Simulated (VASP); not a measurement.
Here is a VASP 6.6.1 calculation.

File INCAR:

```
SYSTEM = Ga16P15
ALGO = Normal ; EDIFF = 1E-6
ENCUT = 400 ; GGA = PE
GGA_COMPAT = .False. ; ISIF = 2
ISMEAR = -1 ; LASPH = .True.
LCHARG = .True. ; LELF = .True.
LREAL = Auto ; LVHAR = .True.
LWAVE = .False. ; NBANDS = 162
NELECT = 280.0 ; NELM = 120
PREC = Accurate ; SIGMA = 0.01
```

Contents of KPOINTS:

```
k-points
0
Gamma
  1 1 1
  0 0 0
```

File POSCAR:

```
Ga16P15
1.0
   -5.4516250000      5.4516250000     -5.4516250000
    5.4516250000      5.4516250000      5.4516250000
    5.4516250000     -5.4516250000     -5.4516250000
Ga P
16 15
Direct
   -0.0140079334      0.0130421663     -0.0196262582
   -0.0144513792      0.2291986334      0.7627761447
    0.0157164148      0.4864750418      0.5045938596
    0.0160180680      0.7544266159      0.2369120216
    0.2076569830     -0.0083935524      0.7413502396
    0.2522407539      0.2438030862      0.4943129801
    0.2923945613      0.5331981749      0.2829490290
    0.2522062688      0.7443896086     -0.0062546488
    0.5182322702     -0.0062775778      0.5290057552
    0.4887682113      0.2233399216      0.2409590718
    0.4884776557      0.4905712517     -0.0265000803
    0.5176829844      0.7787123105      0.7442327746
    0.7516538647     -0.0023327907      0.2670261619
    0.7511232889      0.2688966134      0.0180601197
    0.7516400156      0.5177754339      0.7471783184
    0.7545325476      0.7033457914      0.4526032146
   -0.2480837365     -0.0868284227      0.6636974297
    0.0090850893      0.2369467819      0.5195703116
    0.0248620365      0.5124539931      0.2626960769
    0.0091777222      0.7696190585     -0.0126646642
    0.2556836723     -0.0027445028      0.5091037076
    0.2491331484      0.2556449682      0.2445558893
    0.2486130282      0.4942243826      0.0052195446
    0.2551479605      0.7590381767      0.7470808245
    0.4947153372     -0.0197294385      0.2628218192
    0.4773993993      0.2386342604     -0.0111759338
    0.4945879440      0.5127659184      0.7305527251
    0.7514719006      0.0230336826      0.0262639121
    0.7515315158      0.2769127554      0.7722252539
    0.7524290464      0.4720951093      0.4808016876
    0.7524359251      0.7312847087      0.2213043817
```

Potentials or basis: VASP PAW PBE potentials, release 64 (Ga_d, P).

The run is started by

```console
$ cat potpaw_PBE.64/Ga_d/POTCAR potpaw_PBE.64/P/POTCAR > POTCAR
$ mpirun -np 1 vasp_gam > vasp.out
```

Estimate the largest force.

0.030 eV/Å.

Forces on the atoms (eV/Å):
```
Ga  -0.005  0.006  0.004
Ga   0.001  0.002 -0.002
Ga   0.002  0.003  0.003
Ga   0.006  0.001  0.003
Ga  -0.009  0.002 -0.007
Ga  -0.002 -0.002 -0.005
Ga  -0.005 -0.002 -0.005
Ga  -0.003 -0.008 -0.003
Ga   0.012 -0.003  0.013
Ga   0.006  0.004  0.003
Ga   0.009  0.002  0.001
Ga   0.009 -0.006  0.006
Ga  -0.002  0.000  0.001
Ga  -0.008 -0.001 -0.008
Ga   0.005 -0.003 -0.002
Ga  -0.011  0.000 -0.007
P   -0.028  0.007 -0.005
P   -0.003  0.005  0.004
P    0.004 -0.001  0.003
P   -0.005 -0.005 -0.002
P    0.005 -0.006 -0.001
P    0.007  0.003 -0.001
P    0.005  0.006  0.003
P    0.006  0.006  0.010
P   -0.010  0.004 -0.001
P   -0.002 -0.002  0.002
P   -0.013  0.003 -0.004
P    0.014 -0.008 -0.003
P    0.005 -0.003  0.001
P    0.003  0.004  0.005
P    0.006 -0.005 -0.005
```

Caveat: the k points lie up to 0.81 Å⁻¹ apart, too coarse for converged energies, forces and pressures; the cell carries a net charge on a neutralising background, which shifts energy and pressure.

The PBE single point behind this (31 atoms in its input) took 3.3 min of wall time on one MPI rank of Intel Xeon 8481C. The host was shared with other jobs.
